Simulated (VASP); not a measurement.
# Ga16HN16 (a cell with a defect) in VASP: notebook, part 2 of 2

VASP 6.6.1. Earlier steps stand in the parts before.

**4. Single point, PBE**

Contents of INCAR:

```
SYSTEM = Ga16HN16
PREC = Accurate
ENCUT = 520
EDIFF = 1E-6
ISMEAR = -1
SIGMA = 0.01
LREAL = Auto
LASPH = .True.
NELM = 120
ALGO = Normal
ISIF = 2
LWAVE = .False.
LCHARG = .True.
GGA = PE
LELF = .True.
LVHAR = .True.
NELECT = 288.0
NBANDS = 166
GGA_COMPAT = .False.
```

Contents of KPOINTS:

```
Automatic mesh
0
Gamma
  1 1 1
  0 0 0
```

Contents of POSCAR:

```
Ga16HN16
1.0
    6.4372426900      0.0000000000      0.0000000000
   -3.2186213500      5.5748157000      0.0000000000
    0.0000000000      0.0000000000     10.4870679900
Ga N H
16 16 1
Direct
    0.3325265848      0.1656101385      0.2534766631
    0.1665230743      0.3296776250      0.5028811680
    0.3319043624      0.1652173004      0.7509797789
    0.1673924559      0.3367180372      0.9974365581
    0.2937142611      0.6461682671      0.2627438863
    0.1665160117      0.8354132676      0.5029054837
    0.3348825829      0.6666858960      0.7476341345
    0.1674060487      0.8293406004      0.9974534360
    0.8332073576      0.1764913950      0.2538106936
    0.6635806969      0.3310703168      0.5019331433
    0.8345722609      0.1700240960      0.7475134144
    0.6644915713      0.3315793919      0.9976464356
    0.8332719284      0.6554528789      0.2538593249
    0.6709318583      0.8347795246      0.5024519728
    0.8345450508      0.6630811132      0.7475157029
    0.6698112757      0.8342462335      0.9822096138
    0.3312009240      0.1648736119      0.4375537571
    0.1715156219      0.3422949031      0.1882298276
    0.3291801988      0.1638986918      0.9392620520
    0.1678420292      0.3341392972      0.6871434425
    0.3366310736      0.6676215323      0.4409449814
    0.1716098413      0.8279464736      0.1882576714
    0.3364909779      0.6675314845      0.9355316481
    0.1678162216      0.8321823087      0.6871918831
    0.8330854860      0.1667780695      0.4376628438
    0.6570973347      0.3278990909      0.1868615710
    0.8355836547      0.1721925982      0.9326233042
    0.6625473183      0.3305563985      0.6860718369
    0.8331212351      0.6649283491      0.4377125241
    0.7611337952      0.8798981462      0.1624375852
    0.8355799605      0.6620328274      0.9326460942
    0.6700108606      0.8342654269      0.6878612789
   -0.0646268734     -0.0329230615      0.1339753877
```

Potentials or basis: VASP PAW PBE potentials, release 64 (Ga_d, N, H).

Started as:

```
> cat potpaw_PBE.64/Ga_d/POTCAR potpaw_PBE.64/N/POTCAR potpaw_PBE.64/H/POTCAR > POTCAR
> mpirun -np 1 vasp_gam > vasp.out
```

OUTCAR:

```text
SYSTEM = Ga16HN16
   PREC = Accurate
   ENCUT = 520
   EDIFF = 1E-6
   ISMEAR = -1
   LREAL = Auto
   LASPH = .True.
   NELM = 120
   ISIF = 2
   GGA = PE
   NELECT = 288.0

 ion  position               nearest neighbor table
   1  0.333  0.166  0.253-  17 1.93  26 1.94  22 2.00  18 2.00
   2  0.167  0.330  0.503-  20 1.93  17 1.96  25 1.98  21 1.99
   3  0.332  0.165  0.751-  28 1.96  20 1.97  24 1.97  19 1.97
   4  0.167  0.337  0.997-  23 1.96  19 1.96  27 1.97  18 2.00
   5  0.294  0.646  0.263-  22 1.88  18 1.88  21 1.88
   6  0.167  0.835  0.503-  24 1.93  17 1.96  29 1.98  21 1.99
   7  0.335  0.667  0.748-  24 1.96  20 1.96  23 1.97  32 1.97
[... 422 lines left out ...]
  Total        6.6010625      6.5526422    -12.1114356      0.0441433     -0.2984120     -0.5079921
  in kB       28.1021757     27.8960399    -51.5610468      0.1879276     -1.2704056     -2.1626341
  external PRESSURE =       1.4790563 kB  Pullay stress =       0.0000000 kB

 VOLUME and BASIS-vectors are now :
 -----------------------------------------------------------------------------
  energy-cutoff  :      520.00
  volume of cell :      376.34
      direct lattice vectors                 reciprocal lattice vectors
     6.437242690  0.000000000  0.000000000     0.155346015  0.089689064  0.000000000
    -3.218621350  5.574815700  0.000000000     0.000000000  0.179378127  0.000000000
     0.000000000  0.000000000 10.487067990     0.000000000  0.000000000  0.095355537

 POSITION                                       TOTAL-FORCE (eV/Angst)
 -----------------------------------------------------------------------------------
      1.60752      0.92325      2.65823         0.007356      0.000500     -0.000449
      0.01084      1.83789      5.27375         0.003396     -0.007515      0.011741
      1.60478      0.92106      7.87558         0.000686     -0.001435     -0.001851
     -0.00622      1.87714     10.46019         0.001514     -0.003837     -0.013599
     -0.18906      3.60227      2.75541        -0.013117     -0.005492     -0.021356
     -1.61698      4.65728      5.27400        -0.005532      0.009177      0.013815
[... 25 lines left out ...]
      1.62784      4.65088      7.21365        -0.002585      0.001905     -0.006457
      2.90857      5.39128      1.40501         0.014888      0.007360     -0.011908
 -----------------------------------------------------------------------------------
    total drift:                               -0.003235     -0.009612     -0.000079

  FREE ENERGIE OF THE ION-ELECTRON SYSTEM (eV)
  ---------------------------------------------------
  free  energy   TOTEN  =      -190.6303257805 eV

  energy  without entropy=     -190.6303257805  energy(sigma->0) =     -190.63032578
```

OSZICAR:

```text
N       E                     dE             d eps       ncg     rms          rms(c)
DAV:   1     0.621142793286E+04    0.62114E+04   -0.11790E+05   380   0.373E+03
DAV:   2     0.159929729999E+04   -0.46121E+04   -0.43329E+04   332   0.112E+03
DAV:   3     0.443820074094E+02   -0.15549E+04   -0.14640E+04   420   0.362E+02
[... 12 lines left out ...]
DAV:  16    -0.190630302389E+03   -0.22108E-04   -0.43048E-04   424   0.194E-01    0.204E-02
DAV:  17    -0.190630320917E+03   -0.18528E-04   -0.21577E-04   496   0.936E-02    0.114E-02
DAV:  18    -0.190630324765E+03   -0.38477E-05   -0.48095E-05   392   0.452E-02    0.590E-03
DAV:  19    -0.190630325248E+03   -0.48316E-06   -0.12661E-05   424   0.337E-02    0.271E-03
DAV:  20    -0.190630325780E+03   -0.53244E-06   -0.57083E-06   296   0.163E-02
   1 F= -.19063033E+03 E0= -.19063033E+03  d E =-.158938E-10
```

stdout:

```text
POSCAR found type information on POSCAR GaN H
 POSCAR found :  3 types and      33 ions
 scaLAPACK will be used
 LDA part: xc-table for (Slater+PW92), standard interpolation
 POSCAR, INCAR and KPOINTS ok, starting setup
 FFT: planning ... GRIDC
 FFT: planning ... GRID_SOFT
 FFT: planning ... GRID
 WAVECAR not read
 entering main loop
 the old and the new charge density differ
 old charge density:   289.00000 new  288.00000
    0.324E+01
```

It took 2.7 min on 1 thread of Intel Xeon Platinum 8375C at 2.90GHz (Ice Lake), shared host; peak memory 0.41 GiB.

What came out:

```yaml
Free_energy: -190.6303 eV
Largest_force: 0.030 eV/Å
```

Forces on the atoms (eV/Å):
```
Ga   0.007  0.001  0.000
Ga   0.003 -0.008  0.012
Ga   0.001 -0.001 -0.002
Ga   0.002 -0.004 -0.014
Ga  -0.013 -0.005 -0.021
Ga  -0.006  0.009  0.014
Ga  -0.005 -0.002  0.001
Ga   0.000 -0.003 -0.015
Ga  -0.013  0.005  0.003
Ga  -0.005 -0.002  0.017
Ga  -0.001  0.002  0.004
Ga   0.002  0.000 -0.012
Ga  -0.002 -0.016 -0.002
Ga   0.002  0.000  0.012
Ga   0.005 -0.001  0.008
Ga  -0.011 -0.010 -0.009
N   -0.002  0.002 -0.006
N    0.001  0.028  0.013
N    0.004  0.003  0.005
N   -0.001  0.001 -0.005
N    0.002  0.000 -0.011
N    0.021 -0.016  0.010
N    0.011  0.010  0.010
N    0.000  0.002 -0.009
N    0.002  0.001  0.000
N   -0.005  0.000  0.007
N   -0.001 -0.001  0.006
N    0.001 -0.001 -0.008
N   -0.001  0.002 -0.003
N   -0.011 -0.006  0.011
N   -0.002  0.002  0.004
N   -0.003  0.002 -0.006
H    0.015  0.007 -0.012
```

Caveat: the k points lie up to 1.13 Å⁻¹ apart, too coarse for converged energies, forces and pressures; the cell carries a net charge on a neutralising background, which shifts energy and pressure; the cell is charged against a uniform background, so pressure and absolute levels hang on convention.
